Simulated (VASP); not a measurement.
# CdHg2Se3 (I-4m2) in VASP: notebook, part 2 of 2

VASP 6.6.1.

**3. Single point, PBE**

This run uses another cell than the first one, of 30.56 Å³/atom.

Contents of INCAR:

```
SYSTEM = CdHg2Se3
PREC = Accurate
ENCUT = 520
EDIFF = 1E-6
ISMEAR = 0
SIGMA = 0.1
LREAL = .False.
LASPH = .True.
NELM = 60
ALGO = Normal
ISIF = 2
LWAVE = .False.
LCHARG = .True.
GGA = PE
LELF = .True.
LVHAR = .True.
NBANDS = 36
```

Contents of KPOINTS:

```
Automatic mesh
0
Gamma
  6 6 6
  0 0 0
```

Contents of POSCAR:

```
CdHg2Se3
1.0
   -2.2128375613      2.2128375613      9.3617251040
    2.2128375613     -2.2128375613      9.3617251040
    2.2128375613      2.2128375613     -9.3617251040
Cd Hg Se
1 2 3
Direct
    0.5000000000      0.5000000000      0.0000000000
    0.8339580736      0.8339580736      0.0000000000
    0.1660419264      0.1660419264      0.0000000000
    0.2500000000      0.7500000000      0.5000000000
    0.5818462794      0.0818462794      0.5000000000
    0.9181537206      0.4181537206      0.5000000000
```

Potentials or basis: VASP PAW PBE potentials, release 64 (Cd, Hg, Se).

Launch:

```sh
> cat potpaw_PBE.64/Cd/POTCAR potpaw_PBE.64/Hg/POTCAR potpaw_PBE.64/Se/POTCAR > POTCAR
> mpirun -np 1 vasp_std > vasp.out
```

OUTCAR:

```text
SYSTEM = CdHg2Se3
   PREC = Accurate
   ENCUT = 520
   EDIFF = 1E-6
   ISMEAR = 0
   LREAL = .False.
   LASPH = .True.
   NELM = 60
   ISIF = 2
   GGA = PE

 ion  position               nearest neighbor table
   1  0.500  0.500  0.000-   5 2.69   6 2.69   5 2.69   6 2.69
   2  0.834  0.834  0.000-   4 2.71   4 2.71   6 2.72   6 2.72
   3  0.166  0.166  0.000-   4 2.71   4 2.71   5 2.72   5 2.72
   4  0.250  0.750  0.500-   2 2.71   3 2.71   2 2.71   3 2.71
   5  0.582  0.082  0.500-   1 2.69   1 2.69   3 2.72   3 2.72
   6  0.918  0.418  0.500-   1 2.69   1 2.69   2 2.72   2 2.72

  LATTYP: Found a body centered tetragonal cell.
 ALAT       =     4.4256751226
 C/A-ratio  =     4.2306427131

  Lattice vectors:

 A1 = (  -2.2128375613,   2.2128375613,   9.3617251040)
 A2 = (   2.2128375613,  -2.2128375613,   9.3617251040)
 A3 = (   2.2128375613,   2.2128375613,  -9.3617251040)

Analysis of symmetry for initial positions (statically):
=====================================================================
 Subroutine PRICEL returns:
 Original cell was already a primitive cell.

 Routine SETGRP: Setting up the symmetry group for a
 body centered tetragonal supercell.

 Subroutine GETGRP returns: Found  8 space group operations
 (whereof  8 operations were pure point group operations)
 out of a pool of 16 trial point group operations.

The static configuration has the point symmetry D_2d.

Analysis of symmetry for dynamics (positions and initial velocities):
=====================================================================
 Subroutine PRICEL returns:
 Original cell was already a primitive cell.

 Routine SETGRP: Setting up the symmetry group for a
 body centered tetragonal supercell.

 Subroutine GETGRP returns: Found  8 space group operations
 (whereof  8 operations were pure point group operations)
 out of a pool of 16 trial point group operations.

The dynamic configuration has the point symmetry D_2d.

 Subroutine INISYM returns: Found  8 space group operations
 (whereof  8 operations are pure point group operations),
 and found     1 'primitive' translations

----------------------------------------------------------------------------------------

                                     Primitive cell

  volume of cell :     183.3644

  direct lattice vectors                    reciprocal lattice vectors
    -2.212837561  2.212837561  9.361725104     0.000000000  0.225954227  0.053408960
     2.212837561 -2.212837561  9.361725104     0.225954227  0.000000000  0.053408960
     2.212837561  2.212837561 -9.361725104     0.225954227  0.225954227  0.000000000

  length of vectors
     9.870926860  9.870926860  9.870926860     0.232180597  0.232180597  0.319547532

  position of ions in fractional coordinates (direct lattice)
     0.500000000  0.500000000  0.000000000
     0.833958074  0.833958074  0.000000000
     0.166041926  0.166041926  0.000000000
     0.250000000  0.750000000  0.500000000
     0.581846279  0.081846279  0.500000000
     0.918153721  0.418153721  0.500000000

  ion indices of the primitive-cell ions
   primitive index   ion index
                 1           1
[... 33 lines left out ...]
            Coordinates               Weight
  0.000000  0.000000  0.000000      1.000000
  0.166667  0.000000  0.000000      8.000000
  0.333333  0.000000 -0.000000      8.000000
  0.500000 -0.000000  0.000000      4.000000
  0.166667  0.166667 -0.000000      8.000000
  0.333333  0.166667 -0.000000     16.000000
[... 16 lines left out ...]
 -0.333333 -0.333333  0.166667      8.000000
 -0.166667 -0.333333  0.166667      8.000000
 [... further k-points ...]
   k-points           NKPTS =     30   k-points in BZ     NKDIM =     30   number of bands    NBANDS=     36
   number of dos      NEDOS =    301   number of ions     NIONS =      6
   total plane-waves  NPLWV = 512000
   dimension x,y,z NGX =    80 NGY =   80 NGZ =   80
   dimension x,y,z NGXF=   160 NGYF=  160 NGZF=  160
   ions per type =               1   2   3
   NGX,Y,Z   is equivalent  to a cutoff of  13.47, 13.47, 13.47 a.u.
   NGXF,Y,Z  is equivalent  to a cutoff of  26.95, 26.95, 26.95 a.u.
 SYSTEM =  CdHg2Se3
   PREC   = accura    normal or accurate (medium, high low for compatibility)
   ISTART =      0    job   : 0-new  1-cont  2-samecut
   ICHARG =      2    charge: 1-file 2-atom 10-const
   ISPIN  =      1    spin polarized calculation?
   LNONCOLLINEAR =      F non collinear calculations
   LSORBIT =      F    spin-orbit coupling
   LASPH  =      T    aspherical Exc in radial PAW
   ENCUT  =  520.0 eV  38.22 Ry    6.18 a.u.  18.35 18.35 18.35*2*pi/ulx,y,z
   NELM   =     60;   NELMIN=  2; NELMDL= -5     # of ELM steps
   EDIFF  = 0.1E-05   stopping-criterion for ELM
   LREAL  =      F    real-space projection
   EDIFFG = 0.1E-04   stopping-criterion for IOM
   NSW    =      0    number of steps for IOM
   IBRION =     -1    ionic relax: 0-MD 1-quasi-New 2-CG
   NFREE  =      0    steps in history (QN), initial steepest desc. (CG)
   ISIF   =      2    stress and relaxation
   ISYM   =      2    0-nonsym 1-usesym 2-fastsym
   POTIM  = 0.5000    time-step for ionic-motion
   TEBEG  =    0.0;   TEEND  =   0.0 temperature during run
   PSTRESS=    0.0 pullay stress
   NELECT =      54.0000    total number of electrons
   NUPDOWN=      -1.0000    fix difference up-down
   EMIN   =  10.00;   EMAX   =-10.00  energy-range for DOS
   EFERMI =   0.00;   METHOD = LEGACY
   ISMEAR =     0;   SIGMA  =   0.10  broadening in eV -4-tet -1-fermi 0-gaus
   EFERMI_NEDOS =   21; number of points for ismear=-14 and -15
   IALGO  =     38    algorithm
   IMIX   =      4    mixing-type and parameters
     AMIX     =   0.40;   BMIX     =  1.00
     AMIX_MAG =   1.60;   BMIX_MAG =  1.00
  volume/ion in A,a.u.               =      30.56       206.23
  Fermi-wavevector in a.u.,A,eV,Ry     =   1.089184  2.058259 16.140877  1.186321
  Thomas-Fermi vector in A             =   2.225381
   LORBIT       =      0    0 simple, 1 ext, 2 COOP (PROOUT), +10 PAW based schemes
   GGA     = PE    functional components
   LHFCALC =     F    Hartree Fock is set to
   AEXX    =    0.0000 exact exchange contribution
   IVDW    =     0    specifies the selected vdW correction
   LEPSILON=     F    determine dielectric tensor
   LRPA    =     F    only Hartree local field effects (RPA)
 non-spin polarized calculation
 Gauss-broadening in eV      SIGMA  =   0.10
  energy-cutoff  :      520.00
  volume of cell :      183.36
 maximum number of plane-waves:      4956
 NGX is ok and might be reduce to    80

 number of electron      54.0000001 magnetization

 Free energy of the ion-electron system (eV)
  ---------------------------------------------------
  ext. energy  EPLUGINS =         0.00000000
  ---------------------------------------------------
  free energy    TOTEN  =       -13.65523250 eV

  energy without entropy =      -13.65414825  energy(sigma->0) =      -13.65469037

 E-fermi :   0.8181     XC(G=0):  -8.6128

 val. band max:        0.7670872946   @ k =   0.0000   0.0000   0.0000
 cond. band min:       1.1611944328   @ k =  -0.1667  -0.1667   0.1667
 fundamental gap:      0.3941071382
 Fermi energy:         0.8181443162

 k-point     1 :       0.0000    0.0000    0.0000
  band No.  band energies     occupation
      1     -11.9087      2.00000
      2     -11.5484      2.00000
      3     -11.5272      2.00000
      4      -7.1471      2.00000
      5      -7.1471      2.00000
      6      -7.0351      2.00000
[... 925 lines left out ...]
     35       6.7660      0.00000
     36       7.3461      0.00000

 [... further k-points ...]

------------------------ aborting loop because EDIFF is reached ----------------------------------------

  FORCE on cell =-STRESS in cart. coord.  units (eV):
  Direction    XX          YY          ZZ          XY          YZ          ZX
  --------------------------------------------------------------------------------------
  -------------------------------------------------------------------------------------
  Total       -0.0716700     -0.0716700     -0.0987839      0.0000000      0.0000000      0.0000000
  in kB       -0.6262289     -0.6262289     -0.8631412      0.0000000      0.0000000      0.0000000
  external PRESSURE =      -0.7051997 kB  Pullay stress =       0.0000000 kB

 VOLUME and BASIS-vectors are now :
 -----------------------------------------------------------------------------
  energy-cutoff  :      520.00
  volume of cell :      183.36
      direct lattice vectors                 reciprocal lattice vectors
    -2.212837561  2.212837561  9.361725104     0.000000000  0.225954227  0.053408960
     2.212837561 -2.212837561  9.361725104     0.225954227  0.000000000  0.053408960
     2.212837561  2.212837561 -9.361725104     0.225954227  0.225954227  0.000000000

 POSITION                                       TOTAL-FORCE (eV/Angst)
 -----------------------------------------------------------------------------------
      0.00000      0.00000      9.36173        -0.000000      0.000000      0.000000
      0.00000      0.00000     15.61457        -0.000000      0.000000      0.000804
      0.00000      0.00000      3.10888        -0.000000      0.000000     -0.000804
      2.21284      0.00000      4.68086        -0.000000      0.000000      0.000000
      0.00000      2.21284      1.53244         0.000000     -0.000000      0.008869
     -0.00000      2.21284      7.82928         0.000000     -0.000000     -0.008869
 -----------------------------------------------------------------------------------
    total drift:                                0.000000     -0.000000      0.000000

  FREE ENERGIE OF THE ION-ELECTRON SYSTEM (eV)
  ---------------------------------------------------
  free  energy   TOTEN  =       -13.6552324999 eV

  energy  without entropy=      -13.6541482479  energy(sigma->0) =      -13.65469037
```

It took 11 min on 1 thread of Intel Xeon Platinum 8488C (Sapphire Rapids), shared host; peak memory 0.97 GiB.

Results:

* Free energy: -13.6552 eV
* Pressure: -0.1 GPa
* Largest force: 0.009 eV/Å
* Band gap on the k mesh: zero (filled and empty bands touch)

Forces on the atoms (eV/Å):
```
Cd   0.000  0.000  0.000
Hg   0.000  0.000  0.001
Hg   0.000  0.000 -0.001
Se   0.000  0.000  0.000
Se   0.000  0.000  0.009
Se   0.000  0.000 -0.009
```

Levels at points of the mesh, in eV from the Fermi level:
```tsv
k point	band 24	band 25	band 26	band 27	band 28	band 29	band 30	band 31
(0.00, 0.00, 0.00)	-1.42	-0.59	-0.06	-0.05	-0.05	2.63	3.03	3.37
(0.50, 0.00, 0.00)	-1.01	-0.81	-0.76	-0.73	1.32	2.12	2.73	5.66
(0.50, 0.50, 0.00)	-2.09	-2.06	-1.89	-1.88	2.74	3.16	3.24	4.05
(0.50, 0.50, 0.50)	-0.71	-0.71	-0.49	-0.49	1.39	1.71	2.99	3.16
```

Caveat: semilocal functionals underestimate gaps, and a narrow one can read as zero; spin-orbit coupling is left out, which moves the levels of the heavy elements.

**4. Relaxation of cell and atoms, PBE**

Contents of INCAR:

```
SYSTEM = CdHg2Se3
PREC = Accurate ; ENCUT = 600
EDIFF = 1E-7 ; ISMEAR = 0
SIGMA = 0.1 ; LREAL = .False.
LASPH = .True. ; NELM = 60
ALGO = Normal ; ISIF = 3
LWAVE = .False. ; LCHARG = .False.
GGA = PE ; IBRION = 2
NSW = 90 ; EDIFFG = -0.04
```

KPOINTS is that of step 3.

Contents of POSCAR:

```
CdHg2Se3
1.0
   -2.1249808000      2.1249808000      9.0155300200
    2.1249808000     -2.1249808000      9.0155300200
    2.1249808000      2.1249808000     -9.0155300200
Cd Hg Se
1 2 3
Direct
    0.5000000000      0.5000000000      0.0000000000
    0.8333333300      0.8333333300      0.0000000000
    0.1666666700      0.1666666700      0.0000000000
    0.2500000000      0.7500000000      0.5000000000
    0.5833333300      0.0833333300      0.5000000000
    0.9166666700      0.4166666700      0.5000000000
```

Launch:

```sh
> cat potpaw_PBE.64/Cd/POTCAR potpaw_PBE.64/Hg/POTCAR potpaw_PBE.64/Se/POTCAR > POTCAR
> mpirun -np 1 vasp_std > vasp.out
```

Wall time 47 min (1 thread of Intel Xeon Platinum 8488C (Sapphire Rapids), shared host); peak memory 1.1 GiB.

Results (log left out):

```yaml
Free_energy: -13.6514 eV
Relaxed_volume: 30.48 Å³/atom
Relaxed_cell: a = 9.861 Å, b = 9.861 Å, c = 9.861 Å, α = 154.09°, β = 154.09°, γ = 36.98°
Space_group_after_relaxing_to_0.1_Å: I-4m2 (No. 119)
Energy_gained_by_relaxing: 64.3 meV/atom
Ionic_steps: 7
Pressure_after_relaxing: 0.0 GPa
Largest_force_after_relaxing: 0.024 eV/Å
Band_gap_on_the_k_mesh: zero (filled and empty bands touch)
```

Forces in eV/Å, atoms in the order of the input:
```
Cd   0.000  0.000  0.000
Hg   0.000  0.000  0.024
Hg   0.000  0.000 -0.024
Se   0.000  0.000  0.000
Se   0.000  0.000  0.004
Se   0.000  0.000 -0.004
```

Step by step:
```
step  energy change (eV)  largest force (eV/Å)  pressure (GPa)  volume (Å³)
   1              0.0000                0.2145            6.79       162.84
   2             -0.3370                0.0685           -1.73       191.46
   3             -0.3839                0.0948            0.02       183.00
   4             -0.3838                0.0933           -0.08       183.42
   5             -0.3846                0.0663           -0.07       183.40
   6             -0.3855                0.0429           -0.06       183.33
   7             -0.3858                0.0244            0.05       182.87
```

Final structure:
```
CELL_PARAMETERS angstrom
-2.21103 2.21103 9.35183
2.21103 -2.21103 9.35183
2.21103 2.21103 -9.35183
ATOMIC_POSITIONS crystal
Cd 0.50000 0.50000 0.00000
Hg 0.83368 0.83368 0.00000
Hg 0.16632 0.16632 0.00000
Se 0.25000 0.75000 0.50000
Se 0.58199 0.08199 0.50000
Se 0.91801 0.41801 0.50000
```

Levels at points of the mesh, in eV from the Fermi level:
| k point | band 23 | band 24 | band 25 | band 26 | band 27 | band 28 | band 29 | band 30 | band 31 | band 32 |
| --- | --- | --- | --- | --- | --- | --- | --- | --- | --- | --- |
| (0.00, 0.00, 0.00) | -1.43 | -1.43 | -0.59 | -0.06 | -0.05 | -0.05 | 2.63 | 3.03 | 3.37 | 3.54 |
| (0.50, 0.00, 0.00) | -1.66 | -1.01 | -0.82 | -0.77 | -0.75 | 1.32 | 2.13 | 2.74 | 5.65 | 5.78 |
| (0.50, 0.50, 0.00) | -2.16 | -2.10 | -2.06 | -1.90 | -1.88 | 2.75 | 3.15 | 3.25 | 4.05 | 4.23 |
| (0.50, 0.50, 0.50) | -1.79 | -0.71 | -0.71 | -0.49 | -0.49 | 1.39 | 1.73 | 3.00 | 3.16 | 4.44 |

Caveat: semilocal functionals underestimate gaps, and a narrow one can read as zero; spin-orbit coupling is left out, which moves the levels of the heavy elements.

**5. Overview**

```csv
task,cell,cutoff (eV),gap on the mesh (eV),pressure (GPa),largest force (eV/Å)
single point,"a = 9.503 Å, angles 154.2, 154.2, 36.9°, 6 atoms, atomic positions A",520,none,6.8,0.21
single point,"a = 9.871 Å, angles 154.1, 154.1, 37.0°, 6 atoms, atomic positions B",520,none,-0.1,0.01
relaxation of cell and atoms,"relaxed from a = 9.503 Å, angles 154.2, 154.2, 36.9°, 6 atoms, atomic positions A",600,none,0.0,0.02
```

Alike in all rows: level PBE; potentials or basis VASP PAW PBE potentials, release 64 (Cd, Hg, Se); no spin polarisation; k mesh 6 × 6 × 6; smearing gaussian 0.1 eV.

Caveats: semilocal functionals underestimate gaps, and a narrow one can read as zero; spin-orbit coupling is left out, which moves the levels of the heavy elements; the cell stands under pressure (at least some runs).

Total energies depend on the potentials used, so only differences within one code and one set of settings carry meaning.

The gap in the log of VASP goes by the Fermi energy; the results here count the filled bands.